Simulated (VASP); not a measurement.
## Ta: single point with LDA

Ta:

```xyz
2
Lattice="2.9004 0.0000 0.0000 -1.4502 2.5118 0.0000 0.0000 0.0000 5.1663" Properties=species:S:1:pos:R:3 pbc="T T T"
Ta    1.4502    0.8373    3.8747
Ta    0.0000    1.6745    1.2916
```

This isn't the form of Ta at room conditions, which is bcc.

```yaml
Program: VASP 6.6.1
Task: single point
Functional: LDA
Potentials_or_basis: VASP PAW LDA potentials, release 64 (Ta_pv)
Cutoff: 500 eV
k_mesh: 11 × 11 × 6
Occupations: fermi-dirac, width 0.05 eV
Spin: no spin polarisation
Dipole_correction: no
Further_INCAR_settings: ALGO = Normal; EDIFF = 1e-06; NBANDS = 18
```

```json
{"Pressure": "-11.2 GPa", "Band gap on the k mesh": "zero (bands 11 and 12 overlap by 2.23 eV)"}
```

Stress tensor (GPa, compression positive):
```
-11.79   0.00   0.00
  0.00 -11.79   0.00
  0.00   0.00  -9.99
```

Levels at points of the mesh, in eV from the Fermi level:
```
           k point  band 7  band 8  band 9  band 10  band 11  band 12  band 13  band 14  band 15  band 16
(0.00, 0.00, 0.00)   -8.07   -4.85   -0.58     0.04     0.57     0.57     1.13     1.13     2.90     2.90
(0.00, 0.00, 0.50)   -6.25   -6.25   -1.15    -1.15     0.62     0.62     0.62     0.62     4.33     4.33
```

Run time: 20 s on 1 thread of Intel Xeon 8481C, with other jobs on the host, peak memory 0.16 GiB.

Caveat: the cell stands under tension; spin-orbit coupling is left out, which moves the levels of the heavy elements.
